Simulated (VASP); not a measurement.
# Ru2S3 (P-6m2) in VASP: single point with PBE

Aim: the single point of Ru2S3 with PBE.

Program: VASP 6.6.1. These are calculated values, not measurements. Logs are shortened: lines on timing, memory, paths and dates and some standing lists are left out, and cuts for length are marked.

## Step 1: The cell of the first run

It takes space group P-6m2 (No. 187, hexagonal). Conventional cell: a = 3.453 Å, b = 3.453 Å, c = 6.972 Å, α = 90.00°, β = 90.00°, γ = 120.00°. Within 2.9 Å of Ru (site symmetry 3m) lie 6 S at 2.22 to 2.46 Å and 1 Ru at 2.87 Å. S (site symmetry 3m) has 1 S at 2.16 Å and 3 Ru at 2.22 Å within 2.9 Å. Within 3.2 Å of S (site symmetry -6m2) lie 6 Ru at 2.46 Å and 6 S at 3.12 Å.

## Step 2: Single point, PBE (14.40 Å³/atom)

INCAR

```
ALGO = Normal
EDIFF = 1E-6
ENCUT = 500
GGA = PE
GGA_COMPAT = False
ISIF = 2
ISMEAR = 0
LASPH = True
LCHARG = False
LREAL = False
LWAVE = False
NBANDS = 31
NELM = 120
PREC = Accurate
SIGMA = 0.1
```

KPOINTS

```
k-points
0
Gamma
  12 12 4
```

POSCAR

```
Ru2S3
1.0
    3.4530693106      0.0000000000      0.0000000000
   -1.7265346553      2.9904457440      0.0000000000
    0.0000000000      0.0000000000      6.9716006938
Ru S
2 3
Direct
    0.0000000000      0.0000000000      0.2938784388
    0.0000000000      0.0000000000      0.7061215612
    0.6666666667      0.3333333333      0.1550383036
    0.6666666667      0.3333333333      0.8449616964
    0.3333333333      0.6666666667      0.5000000000
```

Potentials or basis: VASP PAW PBE potentials, release 64 (Ru_pv, S).

Launch:

```sh
cat potpaw_PBE.64/Ru_pv/POTCAR potpaw_PBE.64/S/POTCAR > POTCAR
mpirun -np 1 vasp_std > vasp.out
```

OUTCAR:

```text
EDIFF = 1E-6
   ENCUT = 500
   GGA = PE
   ISIF = 2
   ISMEAR = 0
   LASPH = True
   LREAL = False
   NELM = 120
   PREC = Accurate

 ion  position               nearest neighbor table
   1  0.000  0.000  0.294-   3 2.22   3 2.22   3 2.22   5 2.46   5 2.46   5 2.46   2 2.87
   2  0.000  0.000  0.706-   4 2.22   4 2.22   4 2.22   5 2.46   5 2.46   5 2.46   1 2.87
   3  0.667  0.333  0.155-   4 2.16   1 2.22   1 2.22   1 2.22
   4  0.667  0.333  0.845-   3 2.16   2 2.22   2 2.22   2 2.22
   5  0.333  0.667  0.500-   1 2.46   2 2.46   1 2.46   2 2.46   1 2.46   2 2.46

  LATTYP: Found a hexagonal cell.
 ALAT       =     3.4530693106
 C/A-ratio  =     2.0189576480

  Lattice vectors:

 A1 = (   3.4530693106,   0.0000000000,   0.0000000000)
 A2 = (  -1.7265346553,   2.9904457440,   0.0000000000)
 A3 = (   0.0000000000,   0.0000000000,   6.9716006938)

Analysis of symmetry for initial positions (statically):
=====================================================================
 Subroutine PRICEL returns:
 Original cell was already a primitive cell.

 Routine SETGRP: Setting up the symmetry group for a
 hexagonal supercell.

 Subroutine GETGRP returns: Found 12 space group operations
 (whereof 12 operations were pure point group operations)
 out of a pool of 24 trial point group operations.

The static configuration has the point symmetry D_3h.

Analysis of symmetry for dynamics (positions and initial velocities):
=====================================================================
 Subroutine PRICEL returns:
 Original cell was already a primitive cell.

 Routine SETGRP: Setting up the symmetry group for a
 hexagonal supercell.

 Subroutine GETGRP returns: Found 12 space group operations
 (whereof 12 operations were pure point group operations)
 out of a pool of 24 trial point group operations.

The dynamic configuration has the point symmetry D_3h.

 Subroutine INISYM returns: Found 12 space group operations
 (whereof 12 operations are pure point group operations),
 and found     1 'primitive' translations

----------------------------------------------------------------------------------------

                                     Primitive cell

  volume of cell :      71.9903

  direct lattice vectors                    reciprocal lattice vectors
     3.453069311  0.000000000  0.000000000     0.289597431  0.167199155  0.000000000
    -1.726534655  2.990445744  0.000000000     0.000000000  0.334398309  0.000000000
     0.000000000  0.000000000  6.971600694     0.000000000  0.000000000  0.143439081

  length of vectors
     3.453069311  3.453069311  6.971600694     0.334398309  0.334398309  0.143439081

  position of ions in fractional coordinates (direct lattice)
     0.000000000  0.000000000  0.293878439
     0.000000000  0.000000000  0.706121561
     0.666666667  0.333333333  0.155038304
     0.666666667  0.333333333  0.844961696
     0.333333333  0.666666667  0.500000000

  ion indices of the primitive-cell ions
   primitive index   ion index
                 1           1
                 2           2
                 3           3
                 4           4
                 5           5

----------------------------------------------------------------------------------------

 KPOINTS: k-points

Automatic generation of k-mesh.
 Grid dimensions read from file:
 generate k-points for:   12   12    4

 Generating k-lattice:

  Cartesian coordinates                     Fractional coordinates (reciprocal lattice)
     0.024133119  0.013933263  0.000000000     0.083333333  0.000000000  0.000000000
     0.000000000  0.027866526  0.000000000     0.000000000  0.083333333  0.000000000
     0.000000000  0.000000000  0.035859770     0.000000000  0.000000000  0.250000000

  Length of vectors
     0.027866526  0.027866526  0.035859770

  Shift w.r.t. Gamma in fractional coordinates (k-lattice)
     0.000000000  0.000000000  0.000000000

 Subroutine IBZKPT returns following result:
 ===========================================

 Found     57 irreducible k-points:

 Following reciprocal coordinates:
            Coordinates               Weight
  0.000000  0.000000  0.000000      1.000000
  0.083333  0.000000  0.000000      6.000000
  0.166667  0.000000  0.000000      6.000000
  0.250000  0.000000  0.000000      6.000000
  0.333333  0.000000  0.000000      6.000000
  0.416667 -0.000000  0.000000      6.000000
[... 16 lines left out ...]
  0.250000  0.000000  0.250000     12.000000
  0.333333  0.000000  0.250000     12.000000
 [... further k-points ...]
   k-points           NKPTS =     57   k-points in BZ     NKDIM =     57   number of bands    NBANDS=     31
   number of dos      NEDOS =    301   number of ions     NIONS =      5
   total plane-waves  NPLWV =  42336
   dimension x,y,z NGX =    28 NGY =   28 NGZ =   54
   dimension x,y,z NGXF=    56 NGYF=   56 NGZF=  108
   ions per type =               2   3
   NGX,Y,Z   is equivalent  to a cutoff of  13.48, 13.48, 12.88 a.u.
   NGXF,Y,Z  is equivalent  to a cutoff of  26.96, 26.96, 25.75 a.u.
 SYSTEM =  unknown system
   PREC   = accura    normal or accurate (medium, high low for compatibility)
   ISTART =      0    job   : 0-new  1-cont  2-samecut
   ICHARG =      2    charge: 1-file 2-atom 10-const
   ISPIN  =      1    spin polarized calculation?
   LNONCOLLINEAR =      F non collinear calculations
   LSORBIT =      F    spin-orbit coupling
   LASPH  =      T    aspherical Exc in radial PAW
   ENCUT  =  500.0 eV  36.75 Ry    6.06 a.u.   6.30  6.30 12.71*2*pi/ulx,y,z
   NELM   =    120;   NELMIN=  2; NELMDL= -5     # of ELM steps
   EDIFF  = 0.1E-05   stopping-criterion for ELM
   LREAL  =      F    real-space projection
   EDIFFG = 0.1E-04   stopping-criterion for IOM
   NSW    =      0    number of steps for IOM
   IBRION =     -1    ionic relax: 0-MD 1-quasi-New 2-CG
   NFREE  =      0    steps in history (QN), initial steepest desc. (CG)
   ISIF   =      2    stress and relaxation
   ISYM   =      2    0-nonsym 1-usesym 2-fastsym
   POTIM  = 0.5000    time-step for ionic-motion
   TEBEG  =    0.0;   TEEND  =   0.0 temperature during run
   PSTRESS=    0.0 pullay stress
   NELECT =      46.0000    total number of electrons
   NUPDOWN=      -1.0000    fix difference up-down
   EMIN   =  10.00;   EMAX   =-10.00  energy-range for DOS
   EFERMI =   0.00;   METHOD = LEGACY
   ISMEAR =     0;   SIGMA  =   0.10  broadening in eV -4-tet -1-fermi 0-gaus
   EFERMI_NEDOS =   21; number of points for ismear=-14 and -15
   IALGO  =     38    algorithm
   IMIX   =      4    mixing-type and parameters
     AMIX     =   0.40;   BMIX     =  1.00
     AMIX_MAG =   1.60;   BMIX_MAG =  1.00
  volume/ion in A,a.u.               =      14.40        97.16
  Fermi-wavevector in a.u.,A,eV,Ry     =   1.410055  2.664618 27.051871  1.988256
  Thomas-Fermi vector in A             =   2.532048
   LORBIT       =      0    0 simple, 1 ext, 2 COOP (PROOUT), +10 PAW based schemes
   GGA     = PE    functional components
   LHFCALC =     F    Hartree Fock is set to
   AEXX    =    0.0000 exact exchange contribution
   IVDW    =     0    specifies the selected vdW correction
   LEPSILON=     F    determine dielectric tensor
   LRPA    =     F    only Hartree local field effects (RPA)
 non-spin polarized calculation
 Gauss-broadening in eV      SIGMA  =   0.10
  energy-cutoff  :      500.00
  volume of cell :       71.99
 maximum number of plane-waves:      1862
 NGX is ok and might be reduce to    28

 number of electron      45.9999996 magnetization

 Free energy of the ion-electron system (eV)
  ---------------------------------------------------
  ext. energy  EPLUGINS =         0.00000000
  ---------------------------------------------------
  free energy    TOTEN  =       -31.52770723 eV

  energy without entropy =      -31.52676967  energy(sigma->0) =      -31.52723845

 E-fermi :  10.3362     XC(G=0): -12.0822

 val. band max:       10.2381412482   @ k =   0.3333   0.3333   0.0000
 cond. band min:      10.3465804659   @ k =   0.0000   0.0000   0.5000
 fundamental gap:      0.1084392177
 Fermi energy:        10.3362104186

 k-point     1 :       0.0000    0.0000    0.0000
  band No.  band energies     occupation
      1     -32.3948      2.00000
      2     -32.3756      2.00000
      3     -32.3756      2.00000
      4     -32.3594      2.00000
      5     -32.3594      2.00000
      6     -32.2351      2.00000
[... 23 lines left out ...]
     30      17.2374      0.00000
     31      17.5041      0.00000

 k-point     2 :       0.0833    0.0000    0.0000
  band No.  band energies     occupation
      1     -32.3938      2.00000
      2     -32.3814      2.00000
      3     -32.3770      2.00000
      4     -32.3649      2.00000
      5     -32.3607      2.00000
      6     -32.2343      2.00000
[... 23 lines left out ...]
     30      17.2540      0.00000
     31      17.7652      0.00000

 k-point     3 :       0.1667    0.0000    0.0000
  band No.  band energies     occupation
      1     -32.3973      2.00000
      2     -32.3908      2.00000
      3     -32.3806      2.00000
      4     -32.3798      2.00000
      5     -32.3642      2.00000
      6     -32.2323      2.00000
[... 23 lines left out ...]
     30      17.2695      0.00000
     31      18.4649      0.00000

 k-point     4 :       0.2500    0.0000    0.0000
  band No.  band energies     occupation
      1     -32.4186      2.00000
      2     -32.4001      2.00000
      3     -32.3872      2.00000
      4     -32.3857      2.00000
      5     -32.3691      2.00000
      6     -32.2297      2.00000
[... 635 lines left out ...]
     30      17.5601      0.00000
     31      18.1241      0.00000

 k-point    23 :       0.2500    0.0000    0.2500
  band No.  band energies     occupation
      1     -32.4184      2.00000
      2     -32.4002      2.00000
      3     -32.3861      2.00000
      4     -32.3856      2.00000
      5     -32.3691      2.00000
      6     -32.2309      2.00000
[... 23 lines left out ...]
     30      17.3202      0.00000
     31      17.8332      0.00000

 k-point    24 :       0.3333    0.0000    0.2500
  band No.  band energies     occupation
      1     -32.4397      2.00000
      2     -32.4204      2.00000
      3     -32.3906      2.00000
      4     -32.3824      2.00000
      5     -32.3740      2.00000
      6     -32.2282      2.00000
[... 23 lines left out ...]
     30      16.7341      0.00000
     31      18.1290      0.00000

 [... further k-points ...]
[... 5 lines left out ...]
  --------------------------------------------------------------------------------------
  -------------------------------------------------------------------------------------
  Total        9.2918931      9.2918931      9.2150639      0.0000000     -0.0000000      0.0000000
  in kB      206.7954888    206.7954888    205.0856176      0.0000000     -0.0000000      0.0000000
  external PRESSURE =     206.2255317 kB  Pullay stress =       0.0000000 kB

 VOLUME and BASIS-vectors are now :
 -----------------------------------------------------------------------------
  energy-cutoff  :      500.00
  volume of cell :       71.99
      direct lattice vectors                 reciprocal lattice vectors
     3.453069311  0.000000000  0.000000000     0.289597431  0.167199155  0.000000000
    -1.726534655  2.990445744  0.000000000     0.000000000  0.334398309  0.000000000
     0.000000000  0.000000000  6.971600694     0.000000000  0.000000000  0.143439081

 POSITION                                       TOTAL-FORCE (eV/Angst)
 -----------------------------------------------------------------------------------
      0.00000      0.00000      2.04880        -0.000000     -0.000000      0.010123
      0.00000      0.00000      4.92280        -0.000000      0.000000     -0.010123
      1.72653      0.99682      1.08087         0.000000     -0.000000     -0.021646
      1.72653      0.99682      5.89074         0.000000     -0.000000      0.021646
     -0.00000      1.99363      3.48580         0.000000      0.000000      0.000000
 -----------------------------------------------------------------------------------
    total drift:                               -0.000000      0.000000      0.000000

  FREE ENERGIE OF THE ION-ELECTRON SYSTEM (eV)
  ---------------------------------------------------
  free  energy   TOTEN  =       -31.5277072304 eV

  energy  without entropy=      -31.5267696683  energy(sigma->0) =      -31.52723845
```

It took 1.7 min on 1 thread of Intel Xeon 8481C, shared host; peak memory 0.25 GiB.

Results:

```yaml
Free_energy: -31.5277 eV
Pressure: 20.6 GPa
Largest_force: 0.022 eV/Å
Band_gap_on_the_k_mesh: zero (bands 23 and 24 overlap by 0.11 eV)
```

Forces in eV/Å, atoms in the order of the input:
```
Ru   0.000  0.000  0.010
Ru   0.000  0.000 -0.010
S    0.000  0.000 -0.022
S    0.000  0.000  0.022
S    0.000  0.000  0.000
```

Caveat: the cell stands under pressure.

The gap in the log of VASP goes by the Fermi energy; the results here count the filled bands.